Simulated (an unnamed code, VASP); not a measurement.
## SnTe3: VASP beside the unnamed code

```
CELL_PARAMETERS angstrom
0.00000 3.86122 3.86122
3.86122 0.00000 3.86122
3.86122 3.86122 0.00000
ATOMIC_POSITIONS crystal
Te 0.50000 0.50000 0.50000
Te 0.75000 0.75000 0.75000
Te 0.25000 0.25000 0.25000
Sn 0.00000 0.00000 0.00000
```

Alike in both runs: task single point; functional PBE0; k mesh 4 × 4 × 4; occupations fermi-dirac, width 0.05 eV; no spin polarisation.

|  | VASP | unnamed code |
| --- | --- | --- |
| version | VASP 6.6.1 | unnamed code |
| potentials or method | VASP PAW PBE potentials, release 64 (Te, Sn_d) | unnamed-code PAW |
| plane-wave cutoff (eV) | 450 | 420 |
| valence electrons in the cell | 32 | 62 |

|  | VASP | unnamed code | unnamed code less VASP |
| --- | --- | --- | --- |
| gap on the k mesh at the Fermi level (eV) | none | none | - |
| pressure (GPa) | -2.4 | -1.9 | +0.52 |

A gap of «none» marks a metal or a gap that the smearing closes. VASP's potentials hold 32 valence electrons a cell and the unnamed code's 62, so a difference there can come from the potentials and not from the codes.

Neither program's run includes spin-orbit coupling.

Run times:

- unnamed code: 24 s of wall time on 1 NVIDIA H100 GPU, with 2 threads of an AMD EPYC 7R13 (Zen 3).

Each run was timed once on a shared host, so it is rough. A run may also have computed things that aren't shown. The unnamed code was a development build. These times show the scale of the cost.
